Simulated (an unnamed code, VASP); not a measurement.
**Ag in VASP and in the unnamed code**

```
Ag
1.0
    -1.98966    1.63702    1.45999
     1.63702   -1.98966    1.45999
     3.77987    3.77987   -2.10585
Ag
2
Direct
  0.95858 0.04142 0.00000
  0.79142 0.20858 0.50000
```

Alike in both runs: task single point; functional PBEsol; k mesh 16 × 16 × 8; occupations fermi-dirac, width 0.1 eV; no spin polarisation.

|  | VASP | unnamed code |
| --- | --- | --- |
| version | VASP 6.6.1 | unnamed code |
| potentials or method | VASP PAW PBE potentials, release 64 (Ag) | plane waves (420 eV) with PAW, scalar-relativistic |
| plane-wave cutoff (eV) | 500 | 420 |
| valence electrons in the cell | 22 | 38 |

```tsv
	VASP	unnamed code	unnamed code less VASP
pressure (GPa)	-9.6	-9.5	+0.06
traceless stress, the component that is largest in VASP (GPa)	-0.29	-0.29	+0.002
```

VASP's potentials were made for PBE, not for PBEsol, and the unnamed code warns of the same on its side. VASP's potentials hold 22 valence electrons a cell and the unnamed code's 38, so a difference there can come from the potentials and not from the codes.
